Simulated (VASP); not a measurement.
Set up this calculation in VASP 6.6.1, as the native input.

| Property | Result |
| --- | --- |
| Task | single point |
| Functional | LDA |
| Potentials or basis | VASP PAW LDA potentials, release 64 (Co, O) |
| Cutoff | 600 eV |
| k mesh | 11 × 11 × 11 |
| Occupations | methfessel-paxton, width 0.15 eV |
| Spin | collinear spin, ferromagnetic start |
| Starting moments | [2.5, 0.0] μB |
| Dipole correction | no |
| Further INCAR settings | ALGO = Normal; EDIFF = 1e-06; NBANDS = 18 |

The structure of CoO lies in POSCAR:

```
CoO
1.0
   -1.5080000000      1.5080000000      2.1072480000
    1.5080000000     -1.5080000000      2.1072480000
    1.5080000000      1.5080000000     -2.1072480000
Co O
1 1
Direct
    0.0000000000      0.0000000000      0.0000000000
    0.5000000000      0.5000000000      0.0000000000
```

These files were run (other wordings do the same):

INCAR

```
  PREC = Accurate
  ENCUT = 600
  EDIFF = 1E-6
  ISMEAR = 1
  SIGMA = 0.15
  LREAL = F
  LASPH = T
  NELM = 200
  ALGO = Normal
  ISIF = 2
  LWAVE = F
  LCHARG = T
  ISPIN = 2
  MAGMOM = 2.5 0
  LORBIT = 11
  LMAXMIX = 4
  LELF = T
  LVHAR = T
  NBANDS = 18
  GGA_COMPAT = F
```

KPOINTS

```
regular mesh
0
Gamma
  11 11 11
```

Potentials or basis: VASP PAW LDA potentials, release 64 (Co, O).

Launch:

```bash
$ cat potpaw_LDA.64/Co/POTCAR potpaw_LDA.64/O/POTCAR > POTCAR
$ mpirun -np 1 vasp_std > vasp.out
```

It gave:

```yaml
Pressure: -19.5 GPa
Net_moment: 2.74 μB per cell
Site_moments: Co +2.39; O +0.29 μB
Valence_electrons_inside_the_program's_atomic_spheres: Co 7.85; O 4.93
```

Caveat: the cell stands under tension; a cell with one magnetic atom can't hold antiferromagnetic order, which such compounds often take.

Run time: 110 s on 1 thread of Intel Xeon 8259CL (shared host), peak memory 0.2 GiB.
